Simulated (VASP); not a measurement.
A run of VASP 6.6.1 is set up as follows.

File POSCAR:

```
CuCl
1.0
    1.8942224161      1.0936298218      3.0929521867
   -1.8942224161      1.0936298218      3.0929521867
    0.0000000000     -2.1872596437      3.0929521867
Cu Cl
1 1
Direct
    0.9914879731      0.9914879731      0.9914879731
    0.2415120269      0.2415120269      0.2415120269
```

INCAR.step1

```
SYSTEM = CuCl
ALGO = Normal
EDIFF = 1E-5
ENCUT = 520
GGA = PE
GGA_COMPAT = .FALSE.
ISIF = 2
ISMEAR = 0
LASPH = .TRUE.
LREAL = .FALSE.
LWAVE = .TRUE.
NBANDS = 16
NELM = 120
PREC = Accurate
SIGMA = 0.01
```

File INCAR.step2:

```
SYSTEM = CuCl
AEXX = 0.25
ALGO = Normal
EDIFF = 1E-6
ENCUT = 520
GGA = PE
GGA_COMPAT = .FALSE.
ISIF = 2
ISMEAR = 0
ISTART = 1
LASPH = .TRUE.
LCHARG = .TRUE.
LELF = .TRUE.
LHFCALC = .TRUE.
LREAL = .FALSE.
LVHAR = .TRUE.
LWAVE = .FALSE.
NBANDS = 16
NELM = 120
PREC = Accurate
PRECFOCK = Normal
SIGMA = 0.01
```

KPOINTS

```
k-points
0
G
  6 6 6
  0 0 0
```

Potentials or basis: VASP PAW PBE potentials, release 64 (Cu, Cl).

The run is started by

```bash
$ cat potpaw_PBE.64/Cu/POTCAR potpaw_PBE.64/Cl/POTCAR > POTCAR
$ cp INCAR.step1 INCAR
$ mpirun -np 1 vasp_std > vasp.out
$ cp INCAR.step2 INCAR
$ mpirun -np 1 vasp_std > vasp.out
```

**Question.** Predict the band gap on the k mesh.

**Answer.** 3.10 eV.

**Question.** What does it give for the pressure?

**Answer.** 2.2 GPa.

Caveat: the PAW data sets were made with another functional, which shifts forces and pressure a little.

Cost: the PBE0 single point behind this (2 atoms in its input) took 87 min of wall time on one MPI rank of Intel Xeon Platinum 8488C (Sapphire Rapids). The host was shared with other jobs.
